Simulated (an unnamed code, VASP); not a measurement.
Two plane-wave programs on ZrO2

```xyz
3
Lattice="0.0000 2.5447 2.5829 2.5447 0.0000 2.5829 2.5447 2.5447 0.0000" Properties=species:S:1:pos:R:3 pbc="T T T"
Zr    0.0000    0.0000    0.0000
O     1.2724    1.2724    1.2914
O     3.8171    3.8171    3.8743
```

Change from the starting cell: strain +0.000 along x and y, +0.015 along z, atoms carried along.

Alike in both runs: task single point; functional r2SCAN; k mesh 8 × 8 × 8; occupations gaussian, width 0.05 eV; no spin polarisation.

|  | VASP | unnamed code |
| --- | --- | --- |
| version | VASP 6.6.1 | unnamed code |
| potentials or method | VASP PAW PBE potentials, release 64 (Zr_sv, O), cutoff 660 eV | scalar-relativistic, plane waves, PAW |
| valence electrons in the cell | 24 | 24 |

VASP gave:

| Item | Value |
| --- | --- |
| gap on the k mesh at the Fermi level (eV) | 3.70 |
| least direct gap on the mesh (eV) | 4.15 |
| pressure (GPa) | -3.7 |
| traceless stress, the component that is largest in VASP (GPa) | -4.49 |

What did the unnamed code give for the same quantities?

gap on the k mesh at the Fermi level (eV): 3.71; least direct gap on the mesh (eV): 4.17; pressure (GPa): -3.7; traceless stress, the component that is largest in VASP (GPa): -4.50.

VASP's potentials were made for PBE, not for r2SCAN.

Cost of the runs:

- unnamed code: 5.1 s of wall time on 2 threads of an Intel Xeon at 2.5 GHz (Skylake/Cascade Lake), started by `dft run input.yaml --threads 2 --pin off --max-ram 5120MiB --backend cpu --events-out ev --progress --plain --runs-dir out`.

Each time is that of a single run on a shared host, so it is rough. A time includes anything else that the run computed. The unnamed code was a development build.
